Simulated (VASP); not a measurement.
# NiO in VASP: further runs

NiO is run at these levels: PBE; tasks: single point.

All numbers are computed with VASP 6.6.1; they aren't measurements. Logs are shortened: lines on timing, memory, paths and dates and some standing lists are left out, and cuts for length are marked.

## Step 1: The cell of the first run

The typed cell holds 2 atoms: a = 2.981 Å, b = 2.981 Å, c = 2.981 Å, α = 60.01°, β = 60.01°, γ = 60.01°.

## Step 2: Single point, PBE, collinear spin, ferromagnetic start

INCAR

```
PREC = Accurate
ENCUT = 600
EDIFF = 1E-6
ISMEAR = 0
SIGMA = 0.1
LREAL = F
LASPH = T
NELM = 200
ALGO = Normal
ISIF = 2
LWAVE = F
LCHARG = F
ISPIN = 2
MAGMOM = 1.23 0.22
LORBIT = 11
LMAXMIX = 4
GGA = PE
NBANDS = 19
GGA_COMPAT = F
```

KPOINTS

```
regular mesh
0
Gamma
  9 9 9
```

POSCAR

```
NiO
1.0
    1.4908988223      0.8607708364      2.4341362097
   -1.4908988223      0.8607708364      2.4341362097
    0.0000000000     -1.7215416728      2.4341362097
Ni O
1 1
Direct
    1.0000000000      0.0000000000      0.0000000000
    0.5000000000      0.5000000000      0.5000000000
```

Potentials or basis: VASP PAW PBE potentials, release 64 (Ni, O).

Started as:

```console
cat potpaw_PBE.64/Ni/POTCAR potpaw_PBE.64/O/POTCAR > POTCAR
mpirun -np 1 vasp_std > vasp.out
```

OUTCAR:

```text
PREC = Accurate
   ENCUT = 600
   EDIFF = 1E-6
   ISMEAR = 0
   LREAL = F
   LASPH = T
   NELM = 200
   ISIF = 2
   ISPIN = 2
   LORBIT = 11
   GGA = PE

 ion  position               nearest neighbor table
   1  0.000  0.000  0.000-   2 2.11   2 2.11   2 2.11   2 2.11   2 2.11   2 2.11
   2  0.500  0.500  0.500-   1 2.11   1 2.11   1 2.11   1 2.11   1 2.11   1 2.11

  LATTYP: Found a trigonal (rhomboedric) cell.
 ALAT       =     2.9813964544
 COS(alpha) =     0.4998654264

  Lattice vectors:

 A1 = (   1.4908988223,   0.8607708364,   2.4341362097)
 A2 = (  -1.4908988223,   0.8607708364,   2.4341362097)
 A3 = (   0.0000000000,  -1.7215416728,   2.4341362097)

Analysis of symmetry for initial positions (statically):
=====================================================================
 Subroutine PRICEL returns:
 Original cell was already a primitive cell.

 Routine SETGRP: Setting up the symmetry group for a
 trigonal (rhombohedral) supercell.

 Subroutine GETGRP returns: Found 12 space group operations
 (whereof 12 operations were pure point group operations)
 out of a pool of 12 trial point group operations.

The static configuration has the point symmetry D_3d.

Analysis of symmetry for dynamics (positions and initial velocities):
=====================================================================
 Subroutine PRICEL returns:
 Original cell was already a primitive cell.

 Routine SETGRP: Setting up the symmetry group for a
 trigonal (rhombohedral) supercell.

 Subroutine GETGRP returns: Found 12 space group operations
 (whereof 12 operations were pure point group operations)
 out of a pool of 12 trial point group operations.

The dynamic configuration has the point symmetry D_3d.

Analysis of structural, dynamic, and magnetic symmetry:
=====================================================================
 Subroutine PRICEL returns:
 Original cell was already a primitive cell.

 Routine SETGRP: Setting up the symmetry group for a
 trigonal (rhombohedral) supercell.

 Subroutine GETGRP returns: Found 12 space group operations
 (whereof 12 operations were pure point group operations)
 out of a pool of 12 trial point group operations.

The overall configuration has the point symmetry D_3d.

 Subroutine INISYM returns: Found 12 space group operations
 (whereof 12 operations are pure point group operations),
 and found     1 'primitive' translations

[... 115 lines left out ...]
  volume/ion in A,a.u.               =       9.37        63.24
  Fermi-wavevector in a.u.,A,eV,Ry     =   1.552998  2.934741 32.814566  2.411803
  Thomas-Fermi vector in A             =   2.657292
   LORBIT       =     11    0 simple, 1 ext, 2 COOP (PROOUT), +10 PAW based schemes
   GGA     = PE    functional components
   LHFCALC =     F    Hartree Fock is set to
   AEXX    =    0.0000 exact exchange contribution
   IVDW    =     0    specifies the selected vdW correction
   LEPSILON=     F    determine dielectric tensor
   LRPA    =     F    only Hartree local field effects (RPA)
 spin polarized calculation
 Gauss-broadening in eV      SIGMA  =   0.10
  energy-cutoff  :      600.00
  volume of cell :       18.74
 maximum number of plane-waves:       637
   NGX = 11   NGY = 11   NGZ = 11

 number of electron      16.0000014 magnetization       1.7888329

 Free energy of the ion-electron system (eV)
  ---------------------------------------------------
  ext. energy  EPLUGINS =         0.00000000
  ---------------------------------------------------
  free energy    TOTEN  =       -11.48369903 eV

  energy without entropy =      -11.47835050  energy(sigma->0) =      -11.48102477

 E-fermi :   7.4885     XC(G=0): -12.5124

 val. band max:        7.4640469318   @ k =   0.3333   0.2222   0.1111
 cond. band min:       7.5267243234   @ k =  -0.1111   0.1111   0.1111
 fundamental gap:      0.0626773915
 Fermi energy:         7.4884605669

 spin component 1

 k-point     1 :       0.0000    0.0000    0.0000
  band No.  band energies     occupation
      1     -12.6103      1.00000
      2       4.3489      1.00000
      3       4.3489      1.00000
      4       4.6130      1.00000
      5       4.6130      1.00000
      6       4.6143      1.00000
[... 517 lines left out ...]
     18      39.8804      0.00000
     19      40.9178      0.00000

 [... further k-points ...]

 spin component 2

 k-point     1 :       0.0000    0.0000    0.0000
  band No.  band energies     occupation
      1     -12.1601      1.00000
      2       5.1310      1.00000
      3       5.1310      1.00000
      4       5.1324      1.00000
      5       5.6968      1.00000
      6       5.6968      1.00000
[... 517 lines left out ...]
     18      40.0014      0.00000
     19      41.3469      0.00000

 [... further k-points ...]

------------------------ aborting loop because EDIFF is reached ----------------------------------------

  FORCE on cell =-STRESS in cart. coord.  units (eV):
  Direction    XX          YY          ZZ          XY          YZ          ZX
  --------------------------------------------------------------------------------------
  -------------------------------------------------------------------------------------
  Total       -0.0569403     -0.0569403     -0.0543733      0.0000000     -0.0000000      0.0000000
  in kB       -4.8674202     -4.8674202     -4.6479851      0.0000000     -0.0000000      0.0000000
  external PRESSURE =      -4.7942752 kB  Pullay stress =       0.0000000 kB

 VOLUME and BASIS-vectors are now :
 -----------------------------------------------------------------------------
  energy-cutoff  :      600.00
  volume of cell :       18.74
      direct lattice vectors                 reciprocal lattice vectors
     1.490898822  0.860770836  2.434136210     0.335368164  0.193624899  0.136941118
    -1.490898822  0.860770836  2.434136210    -0.335368164  0.193624899  0.136941118
     0.000000000 -1.721541673  2.434136210     0.000000000 -0.387249799  0.136941118

 POSITION                                       TOTAL-FORCE (eV/Angst)
 -----------------------------------------------------------------------------------
      0.00000      0.00000      0.00000         0.000000      0.000000     -0.000000
      0.00000      0.00000      3.65120        -0.000000     -0.000000      0.000000
 -----------------------------------------------------------------------------------
    total drift:                               -0.000000      0.000000     -0.000000

  FREE ENERGIE OF THE ION-ELECTRON SYSTEM (eV)
  ---------------------------------------------------
  free  energy   TOTEN  =       -11.4836990343 eV

  energy  without entropy=      -11.4783505013  energy(sigma->0) =      -11.48102477

 total charge

# of ion       s       p       d       tot
------------------------------------------
    1        0.323   0.384   8.224   8.932
    2        1.553   3.412   0.000   4.965
--------------------------------------------------
tot          1.877   3.795   8.224  13.896

 magnetization (x)

# of ion       s       p       d       tot
------------------------------------------
    1        0.011   0.015   1.443   1.469
    2        0.027   0.247   0.000   0.274
--------------------------------------------------
tot          0.038   0.262   1.443   1.744
```

Wall time 64 s (1 thread of Oxide Virtual Turin-like, shared host); peak memory 0.16 GiB.

What came out:

| Quantity | Value |
| --- | --- |
| Free energy | -11.4837 eV |
| Pressure | -0.5 GPa |
| Net moment | 1.79 μB per cell |
| Site moments | Ni +1.47; O +0.27 μB |
| Valence electrons inside the program's atomic spheres | Ni 8.93; O 4.96 |

Caveat: a cell with one magnetic atom can't hold antiferromagnetic order, which such compounds often take; semilocal functionals often make such compounds metallic where correlation or magnetic order opens a gap, which also shifts bond lengths.

## Step 3: Single point, PBE, collinear spin, ferromagnetic start

INCAR

```
ALGO = Normal
EDIFF = 1E-6
ENCUT = 600
GGA = PE
GGA_COMPAT = False
ISIF = 2
ISMEAR = 0
ISPIN = 2
LASPH = True
LCHARG = False
LMAXMIX = 4
LORBIT = 11
LREAL = False
LWAVE = False
MAGMOM = 1.61 0.33
NBANDS = 19
NELM = 200
PREC = Accurate
SIGMA = 0.1
```

KPOINTS

```
k-points
0
Gamma
  18 18 18
```

POSCAR

```
NiO
1.0
    1.4908161800      0.8607231228      2.4342577601
   -1.4908161800      0.8607231228      2.4342577601
    0.0000000000     -1.7214462457      2.4342577601
Ni O
1 1
Direct
    1.0000000000      0.0000000000      0.0000000000
    0.5000000000      0.5000000000      0.5000000000
```

Potentials or basis: VASP PAW PBE potentials, release 64 (Ni, O).

Started as:

```console
cat potpaw_PBE.64/Ni/POTCAR potpaw_PBE.64/O/POTCAR > POTCAR
mpirun -np 1 vasp_std > vasp.out
```

Run time: 6.8 min. Hardware: 1 thread of Oxide Virtual Turin-like, shared host; peak memory 0.42 GiB.

The run converged. Its results:

- Free energy: -11.4836 eV
- Pressure: -0.8 GPa
- Net moment: 1.77 μB per cell
- Site moments: Ni +1.46; O +0.27 μB
- Valence electrons inside the program's atomic spheres: Ni 8.93; O 4.96

Levels at points of the mesh, in eV from the Fermi level:
Spin up:
```
           k point  band 7  band 8  band 9  band 10  band 11  band 12
(0.00, 0.00, 0.00)   -2.59   -2.59   -2.59     1.39    17.77    18.71
(0.50, 0.00, 0.00)   -1.42    0.23    0.23     5.55     9.70    13.83
(0.50, 0.50, 0.00)   -2.29   -1.65   -1.65     5.96    10.39    12.11
(0.50, 0.50, 0.50)   -1.42    0.23    0.23     5.55     9.70    13.83
```
Spin down:
| k point | band 5 | band 6 | band 7 | band 8 | band 9 | band 10 |
| --- | --- | --- | --- | --- | --- | --- |
| (0.00, 0.00, 0.00) | -1.77 | -1.77 | -1.77 | -0.54 | -0.54 | 1.74 |
| (0.50, 0.00, 0.00) | -0.93 | -0.93 | -0.57 | 2.17 | 2.17 | 5.72 |
| (0.50, 0.50, 0.00) | -2.69 | -0.75 | -0.74 | -0.13 | 0.35 | 6.41 |
| (0.50, 0.50, 0.50) | -0.93 | -0.93 | -0.57 | 2.17 | 2.17 | 5.71 |

Caveat: a cell with one magnetic atom can't hold antiferromagnetic order, which such compounds often take; semilocal functionals often make such compounds metallic where correlation or magnetic order opens a gap, which also shifts bond lengths. With open d or f shells a metallic result of PBE can be an artefact of self-interaction; +U or a hybrid may open a gap.
